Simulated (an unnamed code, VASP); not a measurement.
## One calculation of SnPb2O3, two programs

```
Sn Pb O
1.0
     3.88411   -0.02510    0.04117
    -0.02510    4.02681    0.07297
     0.16931    0.30010   16.24800
Sn Pb O
2 4 6
Direct
  0.48754 0.01549 0.91740
  0.99239 0.49310 0.08783
  0.53553 0.99049 0.22331
  0.50528 0.00592 0.57467
  0.99278 0.48083 0.42210
  0.01210 0.50800 0.77658
  0.50958 0.48610 0.85016
  0.51035 0.51810 0.15495
  0.46432 0.50412 0.49882
  0.98601 0.98986 0.84827
  0.99706 0.00689 0.14741
  0.00706 0.00110 0.49851
```

Change from the starting cell: cell x1, atoms moved at random (sigma 0.05 Å) and cell strained at random (1.5 %), then relaxed without symmetry.

Alike in both runs: task relaxation of cell and atoms; functional PBE; k mesh 4 × 4 × 1; occupations gaussian, width 0.1 eV; no spin polarisation.

|  | VASP | unnamed code |
| --- | --- | --- |
| version | VASP 6.6.1 | unnamed code |
| potentials or method | VASP PAW PBE potentials, release 64 (Sn_d, Pb_d, O) | scalar-relativistic, plane waves, PAW |
| plane-wave cutoff (eV) | 600 | 420 |
| valence electrons in the cell | 120 | 120 |

VASP gave:

- gap on the k mesh at the Fermi level, each at its own relaxed structure (eV): 1.25
- relaxed volume (Å³/atom): 21.64
- relaxed length of the cell vector where the two differ most in proportion (Å): 4.042

Problem. Estimate the unnamed code's values.

Solution. gap on the k mesh at the Fermi level, each at its own relaxed structure (eV): 1.27; relaxed volume (Å³/atom): 21.63; relaxed length of the cell vector where the two differ most in proportion (Å): 4.030.

Spin-orbit coupling is off throughout.

Time and hardware:

- unnamed code: 28 s of wall time on 4 threads of an Arm Neoverse V2, started by `dft run input.yaml --threads 4 --pin off --max-ram 8192MiB --backend cpu --events-out ev --progress --plain --runs-dir out`.

Each time is that of a single run on a shared host, so it is rough. The unnamed code's time covers its whole relaxation, of 6 steps. The unnamed code was a development build. These times show the scale of the cost.
